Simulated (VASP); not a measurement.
A run of VASP 6.6.1 is set up as follows.

Contents of INCAR:

```
SYSTEM = As2S
ALGO     = Normal         ! electronic algorithm
EDIFF    = 1E-6           ! SCF threshold, eV
ENCUT    = 500            ! plane-wave cutoff, eV
GGA      = PE             ! functional
GGA_COMPAT= .False.      
ISIF     = 2              ! what is computed and relaxed
ISMEAR   = 0              ! smearing method
LASPH    = .True.         ! aspherical terms in the spheres
LCHARG   = .False.        ! write CHGCAR
LREAL    = .False.        ! projectors in reciprocal space
LWAVE    = .False.        ! write WAVECAR
NBANDS   = 15             ! bands
NELM     = 120            ! most SCF steps
PREC     = Accurate       ! precision mode
SIGMA    = 0.1            ! smearing width, eV
```

The input KPOINTS:

```
k-points
0
Gamma
  12 12 14
  0 0 0
```

Contents of POSCAR:

```
As2S
1.0
    4.5059680793      0.0000000000      0.0000000000
   -2.2529840396      3.9022828253      0.0000000000
    0.0000000000      0.0000000000      3.1998955805
As S
2 1
Direct
    0.3333333333      0.6666666667      0.5000000000
    0.6666666667      0.3333333333      0.5000000000
    0.0000000000      0.0000000000      0.0000000000
```

Potentials or basis: VASP PAW PBE potentials, release 64 (As, S).

Launch:

```sh
$ cat potpaw_PBE.64/As/POTCAR potpaw_PBE.64/S/POTCAR > POTCAR
$ mpirun -np 1 vasp_std > vasp.out
```

Question: Estimate the pressure.

Answer: 0.0 GPa.

Question: Predict the band gap on the k mesh.

Answer: Zero (bands 8 and 9 overlap by 4.22 eV).

Stress tensor (GPa, compression positive):
```
 0.07  0.00  0.00
 0.00  0.07  0.00
 0.00  0.00 -0.04
```

Cost: the PBE single point behind this (3 atoms in its input) took 1.9 min of wall time on one MPI rank of Intel Xeon (Emerald Rapids). The host was shared, so the time is rough.
